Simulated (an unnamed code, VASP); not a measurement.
# Two plane-wave programs on TiS2

```
CELL_PARAMETERS angstrom
3.24044 0.00000 0.00000
-1.62022 2.80630 0.00000
0.00000 0.00000 24.42000
ATOMIC_POSITIONS crystal
S 0.00000 0.00000 0.56371
S 0.66667 0.33333 0.68361
Ti 0.33333 0.66667 0.62336
```

Alike in both runs: task single point; functional PBEsol; dispersion D3(BJ); k mesh 12 × 12 × 1; occupations gaussian, width 0.04 eV; no spin polarisation.

|  | VASP | unnamed code |
| --- | --- | --- |
| version | VASP 6.6.1 | unnamed code |
| potentials or method | VASP PAW PBE potentials, release 64 (S, Ti_sv), cutoff 400 eV | scalar-relativistic, plane waves, PAW |
| valence electrons in the cell | 24 | 24 |

|  | VASP | unnamed code | unnamed code less VASP |
| --- | --- | --- | --- |
| gap on the k mesh at the Fermi level (eV) | none | none | - |
| rms of the force components (eV/Å) | 0.070 | 0.062 | -0.0077 |

VASP's potentials were made for PBE, not for PBEsol, and the unnamed code warns of the same on its side. A gap of «none» marks a metal or a gap that the smearing closes.

Cost of the runs:

- unnamed code: 4.4 s of wall time on 2 threads of an Intel Xeon Platinum 8488C (Sapphire Rapids), started by `dft run input.yaml --threads 2 --pin off --max-ram 5120MiB --backend cpu --events-out ev --progress --plain --runs-dir out`.

Each run was timed once on a host shared with other jobs, which can slow it. A time includes anything else that the run computed. The unnamed code was a development build. These times show the scale of the cost.
